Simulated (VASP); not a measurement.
# BP (F-43m) in VASP: notebook

BP is run at these levels: PBEsol; tasks: elastic constants, vibrations by perturbation theory.

Program: VASP 6.6.1. These are calculated values, not measurements. Logs are shortened: lines on timing, memory, paths and dates and some standing lists are left out, and cuts for length are marked.

## Step 1: The cell of the first run

Symmetry: F-43m, No. 216, cubic system. The conventional cell has a = 4.455 Å, b = 4.455 Å, c = 4.455 Å, α = 90.00°, β = 90.00°, γ = 90.00°. Within 2.6 Å of B (site symmetry -43m) lie 4 P at 1.93 Å. P (site symmetry -43m) has 4 B at 1.93 Å within 2.6 Å.

## Step 2: Elastic constants, PBEsol

File INCAR:

```
ALGO = Normal
EDIFF = 1E-8
ENCUT = 600
GGA = PS
IBRION = 6
ISIF = 3
ISMEAR = 0
LASPH = T
LCHARG = F
LREAL = F
LWAVE = F
NELM = 60
NFREE = 2
NSW = 1
POTIM = 0.015
PREC = Accurate
SIGMA = 0.01
```

File KPOINTS:

```
k-points
0
Gamma
  10 10 10
```

File POSCAR:

```
BP
1.0
    0.0000000000      2.2275585372      2.2275585372
    2.2275585372      0.0000000000      2.2275585372
    2.2275585372      2.2275585372      0.0000000000
B P
1 1
Direct
    0.0000000000      0.0000000000      0.0000000000
    0.7500000000      0.7500000000      0.7500000000
```

Potentials or basis: VASP PAW PBE potentials, release 64 (B, P).

Started as:

```bash
$ cat potpaw_PBE.64/B/POTCAR potpaw_PBE.64/P/POTCAR > POTCAR
$ mpirun -np 1 vasp_std > vasp.out
```

OUTCAR:

```text
EDIFF = 1E-8
   ENCUT = 600
   GGA = PS
   IBRION = 6
   ISIF = 3
   ISMEAR = 0
   LASPH = T
   LREAL = F
   NELM = 60
   NFREE = 2
   NSW = 1
   POTIM = 0.015
   PREC = Accurate

 ion  position               nearest neighbor table
   1  0.000  0.000  0.000-   2 1.93   2 1.93   2 1.93   2 1.93
   2  0.750  0.750  0.750-   1 1.93   1 1.93   1 1.93   1 1.93

  LATTYP: Found a face centered cubic cell.
 ALAT       =     4.4551170744

  Lattice vectors:

 A1 = (   0.0000000000,   2.2275585372,   2.2275585372)
 A2 = (   2.2275585372,   0.0000000000,   2.2275585372)
 A3 = (   2.2275585372,   2.2275585372,   0.0000000000)

Analysis of symmetry for initial positions (statically):
=====================================================================
 Subroutine PRICEL returns:
 Original cell was already a primitive cell.

 Routine SETGRP: Setting up the symmetry group for a
 face centered cubic supercell.

 Subroutine GETGRP returns: Found 24 space group operations
 (whereof 24 operations were pure point group operations)
 out of a pool of 48 trial point group operations.

The static configuration has the point symmetry T_d .

Analysis of symmetry for dynamics (positions and initial velocities):
=====================================================================
 Subroutine PRICEL returns:
 Original cell was already a primitive cell.

 Routine SETGRP: Setting up the symmetry group for a
 face centered cubic supercell.

 Subroutine GETGRP returns: Found 24 space group operations
 (whereof 24 operations were pure point group operations)
 out of a pool of 48 trial point group operations.

The dynamic configuration has the point symmetry T_d .

 Subroutine INISYM returns: Found 24 space group operations
 (whereof 24 operations are pure point group operations),
 and found     1 'primitive' translations

----------------------------------------------------------------------------------------

                                     Primitive cell

  volume of cell :      22.1064

  direct lattice vectors                    reciprocal lattice vectors
     0.000000000  2.227558537  2.227558537    -0.224460992  0.224460992  0.224460992
     2.227558537  0.000000000  2.227558537     0.224460992 -0.224460992  0.224460992
     2.227558537  2.227558537  0.000000000     0.224460992  0.224460992 -0.224460992

  length of vectors
     3.150243494  3.150243494  3.150243494     0.388777843  0.388777843  0.388777843

  position of ions in fractional coordinates (direct lattice)
     0.000000000  0.000000000  0.000000000
     0.750000000  0.750000000  0.750000000

  ion indices of the primitive-cell ions
   primitive index   ion index
                 1           1
                 2           2

----------------------------------------------------------------------------------------

 KPOINTS: k-points

Automatic generation of k-mesh.
 Grid dimensions read from file:
 generate k-points for:   10   10   10

 Generating k-lattice:

  Cartesian coordinates                     Fractional coordinates (reciprocal lattice)
    -0.022446099  0.022446099  0.022446099     0.100000000  0.000000000  0.000000000
     0.022446099 -0.022446099  0.022446099     0.000000000  0.100000000  0.000000000
     0.022446099  0.022446099 -0.022446099     0.000000000  0.000000000  0.100000000

  Length of vectors
     0.038877784  0.038877784  0.038877784

  Shift w.r.t. Gamma in fractional coordinates (k-lattice)
     0.000000000  0.000000000  0.000000000

 Subroutine IBZKPT returns following result:
 ===========================================

 Found     47 irreducible k-points:

 Following reciprocal coordinates:
            Coordinates               Weight
  0.000000  0.000000  0.000000      1.000000
  0.100000  0.000000  0.000000      8.000000
  0.200000  0.000000  0.000000      8.000000
  0.300000  0.000000  0.000000      8.000000
  0.400000  0.000000  0.000000      8.000000
  0.500000  0.000000  0.000000      4.000000
[... 16 lines left out ...]
  0.300000  0.300000  0.000000      6.000000
  0.400000  0.300000  0.000000     24.000000
 [... further k-points ...]
[... 29 lines left out ...]
   NELECT =       8.0000    total number of electrons
   NUPDOWN=      -1.0000    fix difference up-down
   EMIN   =  10.00;   EMAX   =-10.00  energy-range for DOS
   EFERMI =   0.00;   METHOD = LEGACY
   ISMEAR =     0;   SIGMA  =   0.01  broadening in eV -4-tet -1-fermi 0-gaus
   EFERMI_NEDOS =   21; number of points for ismear=-14 and -15
   IALGO  =     38    algorithm
   IMIX   =      4    mixing-type and parameters
     AMIX     =   0.40;   BMIX     =  1.00
     AMIX_MAG =   1.60;   BMIX_MAG =  1.00
  volume/ion in A,a.u.               =      11.05        74.59
  Fermi-wavevector in a.u.,A,eV,Ry     =   1.166628  2.204607 18.517811  1.361021
  Thomas-Fermi vector in A             =   2.303139
   LORBIT       =      0    0 simple, 1 ext, 2 COOP (PROOUT), +10 PAW based schemes
   GGA     = PS    functional components
   LHFCALC =     F    Hartree Fock is set to
   AEXX    =    0.0000 exact exchange contribution
   IVDW    =     0    specifies the selected vdW correction
   LEPSILON=     F    determine dielectric tensor
   LRPA    =     F    only Hartree local field effects (RPA)
 finite differences with symmetry
 non-spin polarized calculation
 Gauss-broadening in eV      SIGMA  =   0.01
  energy-cutoff  :      600.00
  volume of cell :       22.11
 maximum number of plane-waves:       754
 NGX is ok and might be reduce to    28
   NGX = 13   NGY = 13   NGZ = 13

--------------------------------------- Ionic step        1  -------------------------------------------

 number of electron       8.0000000 magnetization

 Free energy of the ion-electron system (eV)
  ---------------------------------------------------
  ext. energy  EPLUGINS =         0.00000000
  ---------------------------------------------------
  free energy    TOTEN  =       -13.65052823 eV

  energy without entropy =      -13.65052823  energy(sigma->0) =      -13.65052823

------------------------ aborting loop because EDIFF is reached ----------------------------------------

  FORCE on cell =-STRESS in cart. coord.  units (eV):
  Direction    XX          YY          ZZ          XY          YZ          ZX
  --------------------------------------------------------------------------------------
  -------------------------------------------------------------------------------------
  Total        1.1188395      1.1188395      1.1188395      0.0000000      0.0000000     -0.0000000
  in kB       81.0888261     81.0888261     81.0888261      0.0000000      0.0000000     -0.0000000
  external PRESSURE =      81.0888261 kB  Pullay stress =       0.0000000 kB
[... 89 lines left out ...]
  FREE ENERGIE OF THE ION-ELECTRON SYSTEM (eV)
  ---------------------------------------------------
  free  energy   TOTEN  =       -13.6277613434 eV

  energy  without entropy=      -13.6277613434  energy(sigma->0) =      -13.62776134

[... ionic steps 4 to 14 ...]

--------------------------------------- Ionic step       15  -------------------------------------------

 number of electron       8.0000000 magnetization

------------------------ aborting loop because EDIFF is reached ----------------------------------------
[... 67 lines left out ...]
--------------------------------------- Ionic step       17  -------------------------------------------

 number of electron       8.0000000 magnetization

 Free energy of the ion-electron system (eV)
  ---------------------------------------------------
  ext. energy  EPLUGINS =         0.00000000
  ---------------------------------------------------
  free energy    TOTEN  =       -13.64815156 eV

  energy without entropy =      -13.64815156  energy(sigma->0) =      -13.64815156

 E-fermi :   8.2763     XC(G=0): -11.2801

 val. band max:        8.1901134550   @ k =   0.0000   0.0000   0.0000
 cond. band min:       9.1276622255   @ k =   0.0000   0.4000   0.4000
 fundamental gap:      0.9375487705
 Fermi energy:         8.2763176866

 k-point     1 :       0.0000    0.0000    0.0000
  band No.  band energies     occupation
      1      -7.9288      2.00000
      2       7.9517      2.00000
      3       8.0721      2.00000
      4       8.1901      2.00000
      5      11.4381      0.00000
      6      11.5144      0.00000
      7      11.5937      0.00000
      8      16.2636      0.00000
[... 243 lines left out ...]
 k-point    24 :       0.4000    0.3000    0.0000
  band No.  band energies     occupation
      1      -4.8330      2.00000
      2       1.8124      2.00000
      3       3.7413      2.00000
      4       4.3566      2.00000
      5       9.7461      0.00000
      6      11.5466      0.00000
      7      17.8502      0.00000
      8      17.9394      0.00000

 [... further k-points ...]
[... 5 lines left out ...]
  --------------------------------------------------------------------------------------
  -------------------------------------------------------------------------------------
  Total        1.1188881      1.1237843      1.1237843      0.0000000     -0.1506744      0.0000000
  in kB       81.0923468     81.4472051     81.4472051      0.0000000    -10.9202496      0.0000000
  external PRESSURE =      81.3289190 kB  Pullay stress =       0.0000000 kB
[... 17 lines left out ...]
  FREE ENERGIE OF THE ION-ELECTRON SYSTEM (eV)
  ---------------------------------------------------
  free  energy   TOTEN  =       -13.6481515614 eV

  energy  without entropy=      -13.6481515614  energy(sigma->0) =      -13.64815156

 INTERNAL STRAIN TENSORS FROM STRAINED CELLS
 ============================================

 INTERNAL STRAIN TENSOR FOR ION    1 for displacements in x,y,z  (eV/Angst):
          X           Y           Z          XY          YZ          ZX
  --------------------------------------------------------------------------------
  x    -0.00000     0.00000    -0.00000    -0.00000   -10.05738     0.00000
  y    -0.00000     0.00000    -0.00000     0.00000     0.00000   -10.05727
  z    -0.00000     0.00000    -0.00000   -10.05687    -0.00000    -0.00000

 INTERNAL STRAIN TENSORS FROM DISPLACED ATOMS
 ============================================

 INTERNAL STRAIN TENSOR FOR ION    1 for displacements in x,y,z  (eV/Angst):
          X           Y           Z          XY          YZ          ZX
  --------------------------------------------------------------------------------
  x    -0.00000     0.00000     0.00000     0.00000   -10.05449     0.00000
  y     0.00000    -0.00000     0.00000     0.00000     0.00000   -10.05449
  z     0.00000     0.00000    -0.00000   -10.05449     0.00000     0.00000

 INTERNAL STRAIN TENSOR FOR ION    2 for displacements in x,y,z  (eV/Angst):
          X           Y           Z          XY          YZ          ZX
  --------------------------------------------------------------------------------
  x    -0.00000    -0.00000    -0.00000     0.00000    10.04750     0.00000
  y    -0.00000     0.00000    -0.00000     0.00000     0.00000    10.04750
  z    -0.00000    -0.00000    -0.00000    10.04750     0.00000     0.00000

 Eigenvectors and eigenvalues of the dynamical matrix
 ----------------------------------------------------

   1 f  =   25.380261 THz   159.468884 2PiTHz  846.594387 cm-1   104.964279 meV
             X         Y         Z           dx          dy          dz
      0.000000  0.000000  0.000000     0.000000    0.860972    0.000000
      3.341338  3.341338  3.341338     0.000000   -0.508652    0.000000
[... 21 lines left out ...]
   6 f/i=    0.000056 THz     0.000351 2PiTHz    0.001866 cm-1     0.000231 meV
             X         Y         Z           dx          dy          dz
      0.000000  0.000000  0.000000     0.000000    0.000000   -0.508652
      3.341338  3.341338  3.341338     0.000000    0.000000   -0.860972

--------------------------------------------------------------------------------------------------------

 ELASTIC MODULI CONTR FROM IONIC RELAXATION (kBar)
 Direction    XX          YY          ZZ          XY          YZ          ZX
 --------------------------------------------------------------------------------
 XX          -0.0000     -0.0000     -0.0000      0.0000      0.0000      0.0000
 YY          -0.0000     -0.0000     -0.0000      0.0000      0.0000     -0.0000
 ZZ          -0.0000     -0.0000     -0.0000      0.0000      0.0000      0.0000
 XY           0.0000      0.0000      0.0000   -346.6400     -0.0000     -0.0000
 YZ           0.0000      0.0000      0.0000     -0.0000   -346.6400      0.0000
 ZX           0.0000     -0.0000      0.0000     -0.0000      0.0000   -346.6400
 --------------------------------------------------------------------------------

 TOTAL ELASTIC MODULI (kBar)
 Direction    XX          YY          ZZ          XY          YZ          ZX
 --------------------------------------------------------------------------------
 XX        3738.8200    995.8228    995.8228      0.0000     -0.0000      0.0000
 YY         995.8228   3738.8200    995.8228      0.0000     -0.0000     -0.0000
 ZZ         995.8228    995.8228   3738.8200      0.0000     -0.0000      0.0000
 XY           0.0000      0.0000      0.0000   2029.1742     -0.0000     -0.0000
 YZ          -0.0000     -0.0000     -0.0000     -0.0000   2029.1742      0.0000
 ZX           0.0000     -0.0000      0.0000     -0.0000      0.0000   2029.1742
 --------------------------------------------------------------------------------
```

Run time: 7.6 min. Hardware: 1 thread of Intel Xeon Platinum 8488C (Sapphire Rapids), shared host; peak memory 0.26 GiB.

What came out:

```
Elastic constants C11, C12, C44                         : 382, 108, 203 GPa
Voigt bulk modulus                                      : 199 GPa
Highest phonon frequency at Γ, LO-TO splitting left out : 847 cm⁻¹
```

Phonon frequencies in cm⁻¹ (negative: imaginary):
```tsv
q point	frequencies
(0.000, 0.000, 0.000)	0 0 0 847 847 847
```

Elastic tensor in Voigt notation (GPa, in the Cartesian axes of the cell as first typed):
```
382 108 108   0   0   0
108 382 108   0   0   0
108 108 382   0   0   0
  0   0   0 203   0   0
  0   0   0   0 203   0
  0   0   0   0   0 203
```

Clamped-ion elastic tensor (GPa):
```
382 108 108   0   0   0
108 382 108   0   0   0
108 108 382   0   0   0
  0   0   0 238   0   0
  0   0   0   0 238   0
  0   0   0   0   0 238
```

Pressure term: the cell is under a pressure of 8.1 GPa, the mean of the first three numbers on the first "in kB" line of OUTCAR. By the convention of its IBRION = 6 tables, VASP leaves the pressure out of the nine constants of the upper-left block (C11, C12, …, C33). The slopes of stress against strain, which give the moduli and decide stability, include it. So 8.1 GPa was added to those nine, and the others, such as C44, are unchanged. That makes C11 382 GPa in place of 374, and the Voigt bulk modulus 199 GPa in place of 191. The table in the OUTCAR excerpt is as VASP printed it.

Caveat: the cell is under stress, which shifts elastic constants; the PAW data sets were made with another functional, which shifts forces and pressure a little.

## Step 3: Elastic constants, PBEsol

This run uses another cell than the first one, of 11.35 Å³/atom, 1.027 times its volume.

File INCAR:

```
ALGO = Normal ; EDIFF = 1E-8
ENCUT = 600 ; GGA = PS
IBRION = 6 ; ISIF = 3
ISMEAR = 0 ; LASPH = T
LCHARG = F ; LREAL = F
LWAVE = F ; NBANDS = 11
NELM = 60 ; NFREE = 2
NSW = 1 ; POTIM = 0.015
PREC = Accurate ; SIGMA = 0.01
```

KPOINTS is that of step 2.

File POSCAR:

```
BP
1.0
    0.0000000000      2.2472913717      2.2472913717
    2.2472913717      0.0000000000      2.2472913717
    2.2472913717      2.2472913717      0.0000000000
B P
1 1
Direct
    0.0000000000      0.0000000000      0.0000000000
    0.7500000000      0.7500000000      0.7500000000
```

Potentials or basis: VASP PAW PBE potentials, release 64 (B, P).

Started as:

```bash
$ cat potpaw_PBE.64/B/POTCAR potpaw_PBE.64/P/POTCAR > POTCAR
$ mpirun -np 1 vasp_std > vasp.out
```

Run time: 8.1 min. Hardware: 1 thread of Intel Xeon Platinum 8488C (Sapphire Rapids), shared host; peak memory 0.27 GiB.

Results (log left out):

```
Elastic constants C11, C12, C44                         : 360, 91, 194 GPa
Voigt bulk modulus                                      : 181 GPa
Highest phonon frequency at Γ, LO-TO splitting left out : 825 cm⁻¹
```

Phonon frequencies in cm⁻¹ (negative: imaginary):
```csv
q point,frequencies
"(0.000, 0.000, 0.000)",0 0 0 825 825 825
```

Elastic tensor in Voigt notation (GPa, in the Cartesian axes of the cell as first typed):
```
360  91  91   0   0   0
 91 360  91   0   0   0
 91  91 360   0   0   0
  0   0   0 194   0   0
  0   0   0   0 194   0
  0   0   0   0   0 194
```

Clamped-ion elastic tensor (GPa):
```
360  91  91   0   0   0
 91 360  91   0   0   0
 91  91 360   0   0   0
  0   0   0 221   0   0
  0   0   0   0 221   0
  0   0   0   0   0 221
```

Pressure term: here the cell is under a pressure of 3.1 GPa, so 3.1 GPa was added to the nine constants of the upper-left block (C11, C12, …, C33). That makes C11 360 GPa in place of 357, and the Voigt bulk modulus 181 GPa in place of 178.

Caveat: the cell is under stress, which shifts elastic constants; the PAW data sets were made with another functional, which shifts forces and pressure a little.

[end of part 1 of 2]
